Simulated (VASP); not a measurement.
Write the native input for VASP 6.6.1 that does the following.

| Item | Value |
| --- | --- |
| Task | single point |
| Functional | PBE |
| Potentials or basis | VASP PAW PBE potentials, release 64 (Ti_sv, Ru_pv, C) |
| Cutoff | 600 eV |
| k mesh | 4 × 4 × 4 |
| Occupations | gaussian, width 0.2 eV |
| Spin | no spin polarisation |
| Dipole correction | no |
| Further INCAR settings | ALGO = Normal; EDIFF = 1e-06; NBANDS = 42 |

The structure of Ti4RuC lies in POSCAR:

```
Ti4RuC
1.0
    0.0000000000      3.5130646392      3.5130646392
    3.5130646392      0.0000000000      3.5130646392
    3.5130646392      3.5130646392      0.0000000000
Ti Ru C
4 1 1
Direct
    0.1239666187      0.1239666187      0.1239666187
    0.1239666187      0.1239666187      0.6281001439
    0.1239666187      0.6281001439      0.1239666187
    0.6281001439      0.1239666187      0.1239666187
    0.7500000000      0.7500000000      0.7500000000
    0.5000000000      0.5000000000      0.5000000000
```

The cell was generated, and may not be a known phase.

One way to write it, as run:

INCAR

```
SYSTEM = Ti4RuC
  PREC = Accurate
  ENCUT = 600
  EDIFF = 1E-6
  ISMEAR = 0
  SIGMA = 0.2
  LREAL = .FALSE.
  LASPH = .TRUE.
  NELM = 120
  ALGO = Normal
  ISIF = 2
  LWAVE = .FALSE.
  LCHARG = .FALSE.
  GGA = PE
  NBANDS = 42
  GGA_COMPAT = .FALSE.
```

KPOINTS

```
regular mesh
0
G
  4 4 4
  0 0 0
```

Potentials or basis: VASP PAW PBE potentials, release 64 (Ti_sv, Ru_pv, C).

The run is started by

```sh
$ cat potpaw_PBE.64/Ti_sv/POTCAR potpaw_PBE.64/Ru_pv/POTCAR potpaw_PBE.64/C/POTCAR > POTCAR
$ mpirun -np 1 vasp_std > vasp.out
```

Results of the run:

```json
{
  "Pressure": "0.0 GPa",
  "Largest force": "0.007 eV/Å",
  "Band gap on the k mesh": "zero (bands 33 and 34 overlap by 0.56 eV)"
}
```

Caveat: the k points lie up to 0.39 Å⁻¹ apart, too coarse for converged energies and pressures of a metal.

Run time: 95 s on 1 thread of Intel Xeon 8481C, with other jobs on the host, peak memory 0.24 GiB.
